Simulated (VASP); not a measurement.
# ZnSe (F-43m) in VASP: single point with r2SCAN+rVV10

Aim: the single point of ZnSe with r2SCAN+rVV10.

All numbers are computed with VASP 6.6.1; they aren't measurements. Logs are shortened: lines on timing, memory, paths and dates and some standing lists are left out, and cuts for length are marked.

**1. The cell of the first run**

It takes space group F-43m (No. 216, cubic). The conventional cell has a = 5.641 Å, b = 5.641 Å, c = 5.641 Å, α = 90.00°, β = 90.00°, γ = 90.00°. Zn (site symmetry -43m) has 4 Se at 2.44 Å within 3.2 Å. Se (site symmetry -43m) has 4 Zn at 2.44 Å within 3.2 Å.

**2. Single point, r2SCAN+rVV10**

Input file POSCAR:

```
ZnSe
1.0
    0.0000000000      2.8203467535      2.8203467535
    2.8203467535      0.0000000000      2.8203467535
    2.8203467535      2.8203467535      0.0000000000
Zn Se
1 1
Direct
    0.0000000000      0.0000000000      0.0000000000
    0.2500000000      0.2500000000      0.2500000000
```

Input file INCAR.step1:

```
SYSTEM = ZnSe
PREC = Accurate
ENCUT = 550
ISMEAR = 0
SIGMA = 0.02
LREAL = .False.
LASPH = .True.
NELM = 120
NBANDS = 16
GGA = PE
ALGO = Normal
EDIFF = 1E-5
LWAVE = .True.
LCHARG = .False.
GGA_COMPAT = .False.
```

Input file INCAR.step2:

```
SYSTEM = ZnSe
PREC = Accurate
ENCUT = 550
EDIFF = 1E-6
ISMEAR = 0
SIGMA = 0.02
LREAL = .False.
LASPH = .True.
NELM = 120
ALGO = Normal
ISIF = 2
LWAVE = .False.
LCHARG = .False.
METAGGA = R2SCAN
LMIXTAU = .True.
LUSE_VDW = .True.
IVDW_NL = 2
BPARAM = 11.95
CPARAM = 0.0093
NBANDS = 16
ISTART = 1
GGA_COMPAT = .False.
```

Input file KPOINTS:

```
regular mesh
0
Gamma
  8 8 8
  0 0 0
```

Potentials or basis: VASP PAW PBE potentials, release 64 (Zn, Se).

Run with:

```sh
cat potpaw_PBE.64/Zn/POTCAR potpaw_PBE.64/Se/POTCAR > POTCAR
cp INCAR.step1 INCAR
mpirun -np 1 vasp_std > vasp.out
cp INCAR.step2 INCAR
mpirun -np 1 vasp_std > vasp.out
```

OUTCAR:

```text
SYSTEM = ZnSe
   PREC = Accurate
   ENCUT = 550
   EDIFF = 1E-6
   ISMEAR = 0
   LREAL = .False.
   LASPH = .True.
   NELM = 120
   ISIF = 2
   METAGGA = R2SCAN
   IVDW_NL = 2
   BPARAM = 11.95
   ISTART = 1

 ion  position               nearest neighbor table
   1  0.000  0.000  0.000-   2 2.44   2 2.44   2 2.44   2 2.44
   2  0.250  0.250  0.250-   1 2.44   1 2.44   1 2.44   1 2.44

  LATTYP: Found a face centered cubic cell.
 ALAT       =     5.6406935070

  Lattice vectors:

 A1 = (   0.0000000000,   2.8203467535,   2.8203467535)
 A2 = (   2.8203467535,   0.0000000000,   2.8203467535)
 A3 = (   2.8203467535,   2.8203467535,   0.0000000000)

Analysis of symmetry for initial positions (statically):
=====================================================================
 Subroutine PRICEL returns:
 Original cell was already a primitive cell.

 Routine SETGRP: Setting up the symmetry group for a
 face centered cubic supercell.

 Subroutine GETGRP returns: Found 24 space group operations
 (whereof 24 operations were pure point group operations)
 out of a pool of 48 trial point group operations.

The static configuration has the point symmetry T_d .

Analysis of symmetry for dynamics (positions and initial velocities):
=====================================================================
 Subroutine PRICEL returns:
 Original cell was already a primitive cell.

 Routine SETGRP: Setting up the symmetry group for a
 face centered cubic supercell.

 Subroutine GETGRP returns: Found 24 space group operations
 (whereof 24 operations were pure point group operations)
 out of a pool of 48 trial point group operations.

The dynamic configuration has the point symmetry T_d .

 Subroutine INISYM returns: Found 24 space group operations
 (whereof 24 operations are pure point group operations),
 and found     1 'primitive' translations

----------------------------------------------------------------------------------------

                                     Primitive cell

  volume of cell :      44.8681

  direct lattice vectors                    reciprocal lattice vectors
     0.000000000  2.820346753  2.820346753    -0.177283165  0.177283165  0.177283165
     2.820346753  0.000000000  2.820346753     0.177283165 -0.177283165  0.177283165
     2.820346753  2.820346753  0.000000000     0.177283165  0.177283165 -0.177283165

  length of vectors
     3.988572629  3.988572629  3.988572629     0.307063450  0.307063450  0.307063450

  position of ions in fractional coordinates (direct lattice)
     0.000000000  0.000000000  0.000000000
     0.250000000  0.250000000  0.250000000

  ion indices of the primitive-cell ions
   primitive index   ion index
                 1           1
                 2           2

----------------------------------------------------------------------------------------

 KPOINTS: regular mesh

Automatic generation of k-mesh.
 Grid dimensions read from file:
 generate k-points for:    8    8    8

 Generating k-lattice:

  Cartesian coordinates                     Fractional coordinates (reciprocal lattice)
    -0.022160396  0.022160396  0.022160396     0.125000000  0.000000000  0.000000000
     0.022160396 -0.022160396  0.022160396     0.000000000  0.125000000  0.000000000
     0.022160396  0.022160396 -0.022160396     0.000000000  0.000000000  0.125000000

  Length of vectors
     0.038382931  0.038382931  0.038382931

  Shift w.r.t. Gamma in fractional coordinates (k-lattice)
     0.000000000  0.000000000  0.000000000

 Subroutine IBZKPT returns following result:
 ===========================================

 Found     29 irreducible k-points:

 Following reciprocal coordinates:
            Coordinates               Weight
  0.000000  0.000000  0.000000      1.000000
  0.125000  0.000000  0.000000      8.000000
  0.250000  0.000000  0.000000      8.000000
  0.375000  0.000000  0.000000      8.000000
  0.500000  0.000000  0.000000      4.000000
  0.125000  0.125000  0.000000      6.000000
[... 16 lines left out ...]
  0.500000  0.250000  0.125000     48.000000
 -0.375000  0.250000  0.125000     24.000000
 [... further k-points ...]
   k-points           NKPTS =     29   k-points in BZ     NKDIM =     29   number of bands    NBANDS=     16
   number of dos      NEDOS =    301   number of ions     NIONS =      2
   total plane-waves  NPLWV =  32768
   dimension x,y,z NGX =    32 NGY =   32 NGZ =   32
   dimension x,y,z NGXF=    64 NGYF=   64 NGZF=   64
   ions per type =               1   1
   NGX,Y,Z   is equivalent  to a cutoff of  13.34, 13.34, 13.34 a.u.
   NGXF,Y,Z  is equivalent  to a cutoff of  26.68, 26.68, 26.68 a.u.
 SYSTEM =  ZnSe
   PREC   = accura    normal or accurate (medium, high low for compatibility)
   ISTART =      1    job   : 0-new  1-cont  2-samecut
   ICHARG =      0    charge: 1-file 2-atom 10-const
   ISPIN  =      1    spin polarized calculation?
   LNONCOLLINEAR =      F non collinear calculations
   LSORBIT =      F    spin-orbit coupling
   LASPH  =      T    aspherical Exc in radial PAW
   ENCUT  =  550.0 eV  40.42 Ry    6.36 a.u.   7.63  7.63  7.63*2*pi/ulx,y,z
   NELM   =    120;   NELMIN=  2; NELMDL=  0     # of ELM steps
   EDIFF  = 0.1E-05   stopping-criterion for ELM
   LREAL  =      F    real-space projection
   EDIFFG = 0.1E-04   stopping-criterion for IOM
   NSW    =      0    number of steps for IOM
   IBRION =     -1    ionic relax: 0-MD 1-quasi-New 2-CG
   NFREE  =      0    steps in history (QN), initial steepest desc. (CG)
   ISIF   =      2    stress and relaxation
   ISYM   =      2    0-nonsym 1-usesym 2-fastsym
   POTIM  = 0.5000    time-step for ionic-motion
   TEBEG  =    0.0;   TEEND  =   0.0 temperature during run
   PSTRESS=    0.0 pullay stress
   NELECT =      18.0000    total number of electrons
   NUPDOWN=      -1.0000    fix difference up-down
   EMIN   =  10.00;   EMAX   =-10.00  energy-range for DOS
   EFERMI =   0.00;   METHOD = LEGACY
   ISMEAR =     0;   SIGMA  =   0.02  broadening in eV -4-tet -1-fermi 0-gaus
   EFERMI_NEDOS =   21; number of points for ismear=-14 and -15
   IALGO  =     38    algorithm
   IMIX   =      4    mixing-type and parameters
     AMIX     =   0.40;   BMIX     =  1.00
     AMIX_MAG =   1.60;   BMIX_MAG =  1.00
  volume/ion in A,a.u.               =      22.43       151.39
  Fermi-wavevector in a.u.,A,eV,Ry     =   1.207406  2.281666 19.834956  1.457828
  Thomas-Fermi vector in A             =   2.343044
   LORBIT       =      0    0 simple, 1 ext, 2 COOP (PROOUT), +10 PAW based schemes
   METAGGA = R2SCAN    functional components
   LHFCALC =     F    Hartree Fock is set to
   AEXX    =    0.0000 exact exchange contribution
   IVDW_NL    =     2    kernel type
   BPARAM     =11.9500
   IVDW    =     0    specifies the selected vdW correction
   LEPSILON=     F    determine dielectric tensor
   LRPA    =     F    only Hartree local field effects (RPA)
 non-spin polarized calculation
 Gauss-broadening in eV      SIGMA  =   0.02
  energy-cutoff  :      550.00
  volume of cell :       44.87
 maximum number of plane-waves:      1363
 NGX is ok and might be reduce to    32

 number of electron      17.9999985 magnetization

 Free energy of the ion-electron system (eV)
  ---------------------------------------------------
  ext. energy  EPLUGINS =         0.00000000
  ---------------------------------------------------
  free energy    TOTEN  =       -24.37679716 eV

  energy without entropy =      -24.37679716  energy(sigma->0) =      -24.37679716

 E-fermi :   1.5250     XC(G=0): -10.0533

 val. band max:        1.4151431733   @ k =   0.0000   0.0000   0.0000
 cond. band min:       3.2986864561   @ k =   0.0000   0.0000   0.0000
 fundamental gap:      1.8835432828
 Fermi energy:         1.5249647247

 k-point     1 :       0.0000    0.0000    0.0000
  band No.  band energies     occupation
      1     -12.4027      2.00000
      2      -5.3246      2.00000
      3      -5.3246      2.00000
      4      -5.3246      2.00000
      5      -4.9012      2.00000
      6      -4.9012      2.00000
[... 8 lines left out ...]
     15      13.4520      0.00000
     16      13.4520      0.00000

 k-point     2 :       0.1250    0.0000    0.0000
  band No.  band energies     occupation
      1     -12.2952      2.00000
      2      -5.3170      2.00000
      3      -5.3073      2.00000
      4      -5.3072      2.00000
      5      -4.9027      2.00000
      6      -4.9027      2.00000
[... 8 lines left out ...]
     15      12.6294      0.00000
     16      12.8760      0.00000

 k-point     3 :       0.2500    0.0000    0.0000
  band No.  band energies     occupation
      1     -12.0156      2.00000
      2      -5.2686      2.00000
      3      -5.2686      2.00000
      4      -5.2580      2.00000
      5      -4.9013      2.00000
      6      -4.9013      2.00000
[... 8 lines left out ...]
     15      12.3969      0.00000
     16      12.6686      0.00000

 k-point     4 :       0.3750    0.0000    0.0000
  band No.  band energies     occupation
      1     -11.7008      2.00000
      2      -5.2366      2.00000
      3      -5.2366      2.00000
      4      -5.0493      2.00000
      5      -4.8908      2.00000
      6      -4.8908      2.00000
[... 8 lines left out ...]
     15      13.6102      0.00000
     16      13.6102      0.00000

 k-point     5 :       0.5000    0.0000    0.0000
  band No.  band energies     occupation
      1     -11.5573      2.00000
      2      -5.2259      2.00000
      3      -5.2259      2.00000
      4      -4.8831      2.00000
      5      -4.8831      2.00000
      6      -4.7422      2.00000
[... 8 lines left out ...]
     15      15.2647      0.00000
     16      15.2647      0.00000

 k-point     6 :       0.1250    0.1250    0.0000
  band No.  band energies     occupation
      1     -12.2592      2.00000
      2      -5.3329      2.00000
      3      -5.2921      2.00000
      4      -5.2921      2.00000
      5      -4.9133      2.00000
      6      -4.8936      2.00000
[... 8 lines left out ...]
     15      13.3506      0.00000
     16      13.6846      0.00000
[... 267 lines left out ...]
 k-point    21 :       0.5000    0.5000    0.0000
  band No.  band energies     occupation
      1     -11.2693      2.00000
      2      -5.2793      2.00000
      3      -5.0469      2.00000
      4      -5.0469      2.00000
      5      -4.8490      2.00000
      6      -4.7194      2.00000
[... 8 lines left out ...]
     15      16.0394      0.00000
     16      16.5613      0.00000

 k-point    22 :       0.3750    0.2500    0.1250
  band No.  band energies     occupation
      1     -11.7966      2.00000
      2      -5.2769      2.00000
      3      -5.2116      2.00000
      4      -5.1839      2.00000
      5      -4.9176      2.00000
      6      -4.8755      2.00000
[... 8 lines left out ...]
     15      14.3750      0.00000
     16      15.6363      0.00000

 k-point    23 :       0.5000    0.2500    0.1250
  band No.  band energies     occupation
      1     -11.5333      2.00000
      2      -5.2181      2.00000
      3      -5.1837      2.00000
      4      -5.0373      2.00000
      5      -4.8891      2.00000
      6      -4.8419      2.00000
[... 8 lines left out ...]
     15      14.7798      0.00000
     16      15.8099      0.00000

 k-point    24 :      -0.3750    0.2500    0.1250
  band No.  band energies     occupation
      1     -11.4160      2.00000
      2      -5.2076      2.00000
      3      -5.1680      2.00000
      4      -4.9396      2.00000
      5      -4.8954      2.00000
      6      -4.6892      2.00000
[... 8 lines left out ...]
     15      14.8389      0.00000
     16      15.7596      0.00000

 [... further k-points ...]

------------------------ aborting loop because EDIFF is reached ----------------------------------------

  FORCE on cell =-STRESS in cart. coord.  units (eV):
  Direction    XX          YY          ZZ          XY          YZ          ZX
  --------------------------------------------------------------------------------------
  -------------------------------------------------------------------------------------
  Total        0.0627533      0.0627533      0.0627533      0.0000000     -0.0000000     -0.0000000
  in kB        2.2408322      2.2408322      2.2408322      0.0000000     -0.0000000     -0.0000000
  external PRESSURE =       2.2408322 kB  Pullay stress =       0.0000000 kB

 VOLUME and BASIS-vectors are now :
 -----------------------------------------------------------------------------
  energy-cutoff  :      550.00
  volume of cell :       44.87
      direct lattice vectors                 reciprocal lattice vectors
     0.000000000  2.820346753  2.820346753    -0.177283165  0.177283165  0.177283165
     2.820346753  0.000000000  2.820346753     0.177283165 -0.177283165  0.177283165
     2.820346753  2.820346753  0.000000000     0.177283165  0.177283165 -0.177283165

 POSITION                                       TOTAL-FORCE (eV/Angst)
 -----------------------------------------------------------------------------------
      0.00000      0.00000      0.00000        -0.000000     -0.000000     -0.000000
      1.41017      1.41017      1.41017         0.000000      0.000000      0.000000
 -----------------------------------------------------------------------------------
    total drift:                               -0.000000     -0.000000     -0.000000

  FREE ENERGIE OF THE ION-ELECTRON SYSTEM (eV)
  ---------------------------------------------------
  free  energy   TOTEN  =       -24.3767971611 eV

  energy  without entropy=      -24.3767971611  energy(sigma->0) =      -24.37679716
```

Run time: 3.3 min. Hardware: 1 thread of Intel Xeon (Emerald Rapids), shared host; peak memory 0.32 GiB.

Results:

| Quantity | Value |
| --- | --- |
| Free energy | -24.3768 eV |
| Pressure | 0.2 GPa |
| Band gap on the k mesh | 1.88 eV |

Levels at points of the mesh, in eV from the valence-band top:
```csv
k point,band 7,band 8,band 9,band 10,band 11,band 12
"(0.00, 0.00, 0.00)",0.00,0.00,0.00,1.88,6.29,6.29
"(0.50, 0.00, 0.00)",-5.42,-0.91,-0.91,3.04,6.83,6.83
"(0.50, 0.50, 0.00)",-4.86,-2.29,-2.29,3.23,3.83,11.56
```

Caveat: the PAW data sets were made with another functional, which shifts forces and pressure a little.
